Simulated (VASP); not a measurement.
# SnO (Cmce) in VASP: single point with PBEsol

Aim: the single point of SnO with PBEsol.

Program: VASP 6.6.1. These are calculated values, not measurements. Logs are shortened: lines on timing, memory, paths and dates and some standing lists are left out, and cuts for length are marked.

## (1) The cell of the first run

It takes space group Cmce (No. 64, orthorhombic). Conventional cell: a = 5.475 Å, b = 5.287 Å, c = 9.495 Å, α = 90.00°, β = 90.00°, γ = 90.00°. Within 2.9 Å of Sn (site symmetry m) lie 4 O at 2.22 Å. O (site symmetry 2) has 4 Sn at 2.22 Å and 4 O at 2.64 to 2.74 Å within 2.9 Å.

## (2) Single point, PBEsol (strain +0.0175 x Voigt [1, -1, 0, 0, 0, 0])

File INCAR:

```
SYSTEM = SnO
PREC = Accurate ; ENCUT = 520
EDIFF = 1E-6 ; ISMEAR = 0
SIGMA = 0.15 ; LREAL = .FALSE.
LASPH = .TRUE. ; NELM = 100
ALGO = Normal ; ISIF = 2
LWAVE = .FALSE. ; LCHARG = .FALSE.
GGA = PS ; NBANDS = 50
```

File KPOINTS:

```
Automatic mesh
0
G
  10 10 4
  0 0 0
```

File POSCAR:

```
SnO
1.0
    2.7375383203     -2.6433924309      0.0000000000
    2.7375383203      2.6433924309      0.0000000000
    0.0000000000      0.0000000000      9.4948200140
Sn O
4 4
Direct
    0.9991897041      0.0008102959      0.9998622097
    0.0008102959      0.9991897041      0.4998622097
    0.5008102959      0.4991897041      0.2571377902
    0.4991897041      0.5008102959      0.7571377902
    0.0007797023      0.4992202976      0.3785000000
    0.9992202976      0.5007797024      0.8785000000
    0.5007797024      0.9992202976      0.3785000000
    0.4992202976      0.0007797023      0.8785000000
```

Potentials or basis: VASP PAW PBE potentials, release 64 (Sn_d, O).

Command:

```sh
$ cat potpaw_PBE.64/Sn_d/POTCAR potpaw_PBE.64/O/POTCAR > POTCAR
$ mpirun -np 1 vasp_std > vasp.out
```

OUTCAR:

```text
SYSTEM = SnO
   PREC = Accurate
   ENCUT = 520
   EDIFF = 1E-6
   ISMEAR = 0
   LREAL = .FALSE.
   LASPH = .TRUE.
   NELM = 100
   ISIF = 2
   GGA = PS

 ion  position               nearest neighbor table
   1  0.999  0.001  1.000-   6 2.22   8 2.22   8 2.22   6 2.22   4 3.51   4 3.51   4 3.58   4 3.58
                             3 3.59   3 3.61   3 3.67   3 3.67
   2  0.001  0.999  0.500-   7 2.22   5 2.22   5 2.22   7 2.22   3 3.51   3 3.51   3 3.58   3 3.58
                             4 3.59   4 3.61   4 3.67   4 3.67
   3  0.501  0.499  0.257-   5 2.22   7 2.22   7 2.22   5 2.22   2 3.51   2 3.51   2 3.58   2 3.58
                             1 3.59   1 3.61   1 3.67   1 3.67
   4  0.499  0.501  0.757-   8 2.22   6 2.22   6 2.22   8 2.22   1 3.51   1 3.51   1 3.58   1 3.58
                             2 3.59   2 3.61   2 3.67   2 3.67
   5  0.001  0.499  0.379-   2 2.22   3 2.22   2 2.22   3 2.22
   6  0.999  0.501  0.879-   1 2.22   4 2.22   1 2.22   4 2.22
   7  0.501  0.999  0.379-   2 2.22   3 2.22   2 2.22   3 2.22
   8  0.499  0.001  0.879-   1 2.22   4 2.22   1 2.22   4 2.22

  LATTYP: Found a base centered orthorhombic cell.
 ALAT       =     5.2867848618
 B/A-ratio  =     1.0356155553
 C/A-ratio  =     1.7959535450

  Lattice vectors:

 A1 = (  -2.7375383203,  -2.6433924309,   0.0000000000)
 A2 = (   2.7375383203,  -2.6433924309,   0.0000000000)
 A3 = (   0.0000000000,   0.0000000000,   9.4948200140)

Analysis of symmetry for initial positions (statically):
=====================================================================
 Subroutine PRICEL returns:
 Original cell was already a primitive cell.

 Routine SETGRP: Setting up the symmetry group for a
 base centered orthorhombic supercell.

 Subroutine GETGRP returns: Found  8 space group operations
 (whereof  2 operations were pure point group operations)
 out of a pool of  8 trial point group operations.

The static configuration has the point symmetry C_1h.
 The point group associated with its full space group is D_2h.

Analysis of symmetry for dynamics (positions and initial velocities):
=====================================================================
 Subroutine PRICEL returns:
 Original cell was already a primitive cell.

 Routine SETGRP: Setting up the symmetry group for a
 base centered orthorhombic supercell.

 Subroutine GETGRP returns: Found  8 space group operations
 (whereof  2 operations were pure point group operations)
 out of a pool of  8 trial point group operations.

The dynamic configuration has the point symmetry C_1h.
 The point group associated with its full space group is D_2h.

 Subroutine INISYM returns: Found  8 space group operations
 (whereof  2 operations are pure point group operations),
 and found     1 'primitive' translations

----------------------------------------------------------------------------------------

                                     Primitive cell

  volume of cell :     137.4164

  direct lattice vectors                    reciprocal lattice vectors
     2.737538320 -2.643392431  0.000000000     0.182645845 -0.189150878  0.000000000
     2.737538320  2.643392431  0.000000000     0.182645845  0.189150878  0.000000000
     0.000000000  0.000000000  9.494820014     0.000000000  0.000000000  0.105320585

  length of vectors
     3.805474950  3.805474950  9.494820014     0.262940220  0.262940220  0.105320585

  position of ions in fractional coordinates (direct lattice)
     0.999189704  0.000810296  0.999862210
     0.000810296  0.999189704  0.499862210
     0.500810296  0.499189704  0.257137790
     0.499189704  0.500810296  0.757137790
     0.000779702  0.499220298  0.378500000
     0.999220298  0.500779702  0.878500000
     0.500779702  0.999220298  0.378500000
     0.499220298  0.000779702  0.878500000

  ion indices of the primitive-cell ions
   primitive index   ion index
                 1           1
                 2           2
                 3           3
                 4           4
                 5           5
                 6           6
                 7           7
                 8           8

----------------------------------------------------------------------------------------

 KPOINTS: Automatic mesh

Automatic generation of k-mesh.
 Grid dimensions read from file:
 generate k-points for:   10   10    4

 Generating k-lattice:

  Cartesian coordinates                     Fractional coordinates (reciprocal lattice)
     0.018264585 -0.018915088  0.000000000     0.100000000  0.000000000  0.000000000
     0.018264585  0.018915088  0.000000000     0.000000000  0.100000000  0.000000000
     0.000000000  0.000000000  0.026330146     0.000000000  0.000000000  0.250000000

  Length of vectors
     0.026294022  0.026294022  0.026330146

  Shift w.r.t. Gamma in fractional coordinates (k-lattice)
     0.000000000  0.000000000  0.000000000

 Subroutine IBZKPT returns following result:
 ===========================================

 Found     93 irreducible k-points:

 Following reciprocal coordinates:
            Coordinates               Weight
  0.000000  0.000000  0.000000      1.000000
  0.100000  0.000000  0.000000      4.000000
  0.200000  0.000000  0.000000      4.000000
  0.300000  0.000000  0.000000      4.000000
  0.400000  0.000000  0.000000      4.000000
  0.500000  0.000000  0.000000      2.000000
[... 16 lines left out ...]
  0.300000  0.300000  0.000000      2.000000
  0.400000  0.300000  0.000000      4.000000
 [... further k-points ...]
   k-points           NKPTS =     93   k-points in BZ     NKDIM =     93   number of bands    NBANDS=     50
   number of dos      NEDOS =    301   number of ions     NIONS =      8
   total plane-waves  NPLWV =  56448
   dimension x,y,z NGX =    28 NGY =   28 NGZ =   72
   dimension x,y,z NGXF=    56 NGYF=   56 NGZF=  144
   ions per type =               4   4
   NGX,Y,Z   is equivalent  to a cutoff of  12.23, 12.23, 12.61 a.u.
   NGXF,Y,Z  is equivalent  to a cutoff of  24.46, 24.46, 25.21 a.u.
 SYSTEM =  SnO
   PREC   = accura    normal or accurate (medium, high low for compatibility)
   ISTART =      0    job   : 0-new  1-cont  2-samecut
   ICHARG =      2    charge: 1-file 2-atom 10-const
   ISPIN  =      1    spin polarized calculation?
   LNONCOLLINEAR =      F non collinear calculations
   LSORBIT =      F    spin-orbit coupling
   LASPH  =      T    aspherical Exc in radial PAW
   ENCUT  =  520.0 eV  38.22 Ry    6.18 a.u.   7.08  7.08 17.65*2*pi/ulx,y,z
   NELM   =    100;   NELMIN=  2; NELMDL= -5     # of ELM steps
   EDIFF  = 0.1E-05   stopping-criterion for ELM
   LREAL  =      F    real-space projection
   EDIFFG = 0.1E-04   stopping-criterion for IOM
   NSW    =      0    number of steps for IOM
   IBRION =     -1    ionic relax: 0-MD 1-quasi-New 2-CG
   NFREE  =      0    steps in history (QN), initial steepest desc. (CG)
   ISIF   =      2    stress and relaxation
   ISYM   =      2    0-nonsym 1-usesym 2-fastsym
   POTIM  = 0.5000    time-step for ionic-motion
   TEBEG  =    0.0;   TEEND  =   0.0 temperature during run
   PSTRESS=    0.0 pullay stress
   NELECT =      80.0000    total number of electrons
   NUPDOWN=      -1.0000    fix difference up-down
   EMIN   =  10.00;   EMAX   =-10.00  energy-range for DOS
   EFERMI =   0.00;   METHOD = LEGACY
   ISMEAR =     0;   SIGMA  =   0.15  broadening in eV -4-tet -1-fermi 0-gaus
   EFERMI_NEDOS =   21; number of points for ismear=-14 and -15
   IALGO  =     38    algorithm
   IMIX   =      4    mixing-type and parameters
     AMIX     =   0.40;   BMIX     =  1.00
     AMIX_MAG =   1.60;   BMIX_MAG =  1.00
  volume/ion in A,a.u.               =      17.18       115.92
  Fermi-wavevector in a.u.,A,eV,Ry     =   1.366969  2.583197 25.423900  1.868604
  Thomas-Fermi vector in A             =   2.493063
   LORBIT       =      0    0 simple, 1 ext, 2 COOP (PROOUT), +10 PAW based schemes
   GGA     = PS    functional components
   LHFCALC =     F    Hartree Fock is set to
   AEXX    =    0.0000 exact exchange contribution
   IVDW    =     0    specifies the selected vdW correction
   LEPSILON=     F    determine dielectric tensor
   LRPA    =     F    only Hartree local field effects (RPA)
 non-spin polarized calculation
 Gauss-broadening in eV      SIGMA  =   0.15
  energy-cutoff  :      520.00
  volume of cell :      137.42
 maximum number of plane-waves:      3742
   NGX = 15   NGY = 15   NGZ = 35

 number of electron      79.9999995 magnetization

 Free energy of the ion-electron system (eV)
  ---------------------------------------------------
  ext. energy  EPLUGINS =         0.00000000
  ---------------------------------------------------
  free energy    TOTEN  =       -48.38553933 eV

  energy without entropy =      -48.38221006  energy(sigma->0) =      -48.38387469

 E-fermi :   7.3128     XC(G=0): -10.6028

 val. band max:        7.2402008179   @ k =   0.1000   0.0000   0.0000
 cond. band min:       7.3524694040   @ k =   0.5000   0.5000   0.2500
 fundamental gap:      0.1122685861
 Fermi energy:         7.3127770090

 k-point     1 :       0.0000    0.0000    0.0000
  band No.  band energies     occupation
      1     -14.6968      2.00000
      2     -14.6746      2.00000
      3     -14.2699      2.00000
      4     -14.2663      2.00000
      5     -14.2440      2.00000
      6     -14.2420      2.00000
[... 42 lines left out ...]
     49      12.9549      0.00000
     50      13.0878      0.00000

 k-point     2 :       0.1000    0.0000    0.0000
  band No.  band energies     occupation
      1     -14.6912      2.00000
      2     -14.6715      2.00000
      3     -14.2668      2.00000
      4     -14.2668      2.00000
      5     -14.2430      2.00000
      6     -14.2402      2.00000
[... 42 lines left out ...]
     49      12.7486      0.00000
     50      13.0912      0.00000

 k-point     3 :       0.2000    0.0000    0.0000
  band No.  band energies     occupation
      1     -14.6753      2.00000
      2     -14.6627      2.00000
      3     -14.3352      2.00000
      4     -14.2964      2.00000
      5     -14.2576      2.00000
      6     -14.2364      2.00000
[... 42 lines left out ...]
     49      12.6526      0.00000
     50      13.2146      0.00000

 k-point     4 :       0.3000    0.0000    0.0000
  band No.  band energies     occupation
      1     -14.6503      2.00000
      2     -14.6480      2.00000
      3     -14.4359      2.00000
      4     -14.3994      2.00000
      5     -14.2463      2.00000
      6     -14.2439      2.00000
[... 999 lines left out ...]
 k-point    23 :       0.3000    0.3000    0.0000
  band No.  band energies     occupation
      1     -14.6410      2.00000
      2     -14.6240      2.00000
      3     -14.5335      2.00000
      4     -14.5319      2.00000
      5     -14.2421      2.00000
      6     -14.2316      2.00000
[... 42 lines left out ...]
     49      12.7221      0.00000
     50      13.8968      0.00000

 k-point    24 :       0.4000    0.3000    0.0000
  band No.  band energies     occupation
      1     -14.6315      2.00000
      2     -14.6109      2.00000
      3     -14.5876      2.00000
      4     -14.5777      2.00000
      5     -14.2291      2.00000
      6     -14.2233      2.00000
[... 42 lines left out ...]
     49      12.9328      0.00000
     50      14.1570      0.00000

 [... further k-points ...]

------------------------ aborting loop because EDIFF is reached ----------------------------------------

  FORCE on cell =-STRESS in cart. coord.  units (eV):
  Direction    XX          YY          ZZ          XY          YZ          ZX
  --------------------------------------------------------------------------------------
  -------------------------------------------------------------------------------------
  Total       -2.2818907      2.8335145      0.2617121      0.0000000      0.0000000      0.0000000
  in kB      -26.6052195     33.0367599      3.0513760      0.0000000      0.0000000      0.0000000
  external PRESSURE =       3.1609721 kB  Pullay stress =       0.0000000 kB

 VOLUME and BASIS-vectors are now :
 -----------------------------------------------------------------------------
  energy-cutoff  :      520.00
  volume of cell :      137.42
      direct lattice vectors                 reciprocal lattice vectors
     2.737538320 -2.643392431  0.000000000     0.182645845 -0.189150878  0.000000000
     2.737538320  2.643392431  0.000000000     0.182645845  0.189150878  0.000000000
     0.000000000  0.000000000  9.494820014     0.000000000  0.000000000  0.105320585

 POSITION                                       TOTAL-FORCE (eV/Angst)
 -----------------------------------------------------------------------------------
      2.73754     -2.63911      9.49351         0.000000     -0.004279      0.090498
      2.73754      2.63911      4.74610         0.000000      0.004279      0.090498
      2.73754     -0.00428      2.44148         0.000000      0.004279     -0.090498
      2.73754      0.00428      7.18889         0.000000     -0.004279     -0.090498
      1.36877      1.31757      3.59379         0.000000      0.001633     -0.000000
      4.10631     -1.31757      8.34120         0.000000     -0.001633     -0.000000
      4.10631      1.31757      3.59379         0.000000      0.001633     -0.000000
      1.36877     -1.31757      8.34120         0.000000     -0.001633      0.000000
 -----------------------------------------------------------------------------------
    total drift:                                0.000001     -0.000000     -0.000013

  FREE ENERGIE OF THE ION-ELECTRON SYSTEM (eV)
  ---------------------------------------------------
  free  energy   TOTEN  =       -48.3855393314 eV

  energy  without entropy=      -48.3822100551  energy(sigma->0) =      -48.38387469
```

Run time: 6.7 min. Hardware: 1 thread of Intel Xeon Platinum 8488C (Sapphire Rapids), shared host; peak memory 0.53 GiB.

What came out:

```yaml
Free_energy: -48.3855 eV
Pressure: 0.3 GPa
Largest_force: 0.091 eV/Å
Band_gap_on_the_k_mesh: zero (bands 40 and 41 overlap by 0.14 eV)
```

Forces in eV/Å, atoms in the order of the input:
```
Sn   0.000 -0.004  0.090
Sn   0.000  0.004  0.090
Sn   0.000  0.004 -0.090
Sn   0.000 -0.004 -0.090
O    0.000  0.002  0.000
O    0.000 -0.002  0.000
O    0.000  0.002  0.000
O    0.000 -0.002  0.000
```

Levels at points of the mesh, in eV from the Fermi level:
| k point | band 36 | band 37 | band 38 | band 39 | band 40 | band 41 | band 42 | band 43 | band 44 | band 45 |
| --- | --- | --- | --- | --- | --- | --- | --- | --- | --- | --- |
| (0.00, 0.00, 0.00) | -3.08 | -3.05 | -3.03 | -2.29 | -0.08 | 1.51 | 2.02 | 2.58 | 2.82 | 3.47 |
| (0.50, 0.00, 0.00) | -4.92 | -2.86 | -2.86 | -1.82 | -1.82 | 2.56 | 2.56 | 3.17 | 3.17 | 5.20 |
| (0.50, 0.50, 0.00) | -2.65 | -2.43 | -2.43 | -2.08 | -1.87 | -0.22 | -0.14 | 2.17 | 2.23 | 4.00 |
| (0.00, 0.00, 0.50) | -3.51 | -3.04 | -3.04 | -0.64 | -0.64 | 1.50 | 1.50 | 3.20 | 3.20 | 3.43 |
| (0.50, 0.00, 0.50) | -4.94 | -2.31 | -2.31 | -2.29 | -2.29 | 2.85 | 2.85 | 2.86 | 2.86 | 5.43 |
| (0.50, 0.50, 0.50) | -2.64 | -2.43 | -2.43 | -2.27 | -2.27 | 0.72 | 0.72 | 0.77 | 0.77 | 4.88 |

Caveat: the cell differs from its parent crystal (strain +0.0175 x Voigt [1, -1, 0, 0, 0, 0]); the stress differs along the axes, from -3 to 3 GPa; semilocal functionals underestimate gaps, and a narrow one can read as zero; the PAW data sets were made with another functional, which shifts forces and pressure a little; spin-orbit coupling is left out, which moves the levels of the heavy elements.

The gap in the log of VASP goes by the Fermi energy; the results here count the filled bands.